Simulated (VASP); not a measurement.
BeCu2SnS4, 8 atoms in the cell. It takes space group I-4 (No. 82, tetragonal). Conventional cell: a = 5.306 Å, b = 5.306 Å, c = 10.435 Å, α = 90.00°, β = 90.00°, γ = 90.00°. Within 3.0 Å of Cu (site symmetry -4) lie 4 S at 2.29 Å. Within 3.1 Å of Cu (site symmetry -4) lie 4 S at 2.31 Å. Within 2.8 Å of Be (site symmetry -4) lie 4 S at 2.13 Å. Within 3.2 Å of Sn (site symmetry -4) lie 4 S at 2.43 Å. S (site symmetry 1) has 1 Be at 2.13 Å and 2 Cu at 2.29 to 2.31 Å and 1 Sn at 2.43 Å within 2.8 Å. 

- Program: VASP 6.6.1
- Task: single point
- Functional: PBE
- Potentials or basis: VASP PAW PBE potentials, release 64 (Cu, Be, Sn_d, S)
- Cutoff: 520 eV
- k mesh: 8 × 8 × 8
- Occupations: gaussian, width 0.01 eV
- Spin: no spin polarisation
- Dipole correction: no
- Further INCAR settings: ALGO = Normal; EDIFF = 1e-06; NBANDS = 41

Potentials or basis: VASP PAW PBE potentials, release 64 (Cu, Be, Sn_d, S).

Run with:

```sh
$ cat potpaw_PBE.64/Cu/POTCAR potpaw_PBE.64/Be/POTCAR potpaw_PBE.64/Sn_d/POTCAR potpaw_PBE.64/S/POTCAR > POTCAR
$ mpirun -np 1 vasp_std > vasp.out
```

Hardware: 1 thread of Oxide Virtual Turin-like Processor, on a shared host.

Question: Estimate the wall time of this run.

Answer: Run time: 21 min on 1 thread of Oxide Virtual Turin-like Processor (shared host), peak memory 0.6 GiB. Counts: scf iterations 16, k points 78.
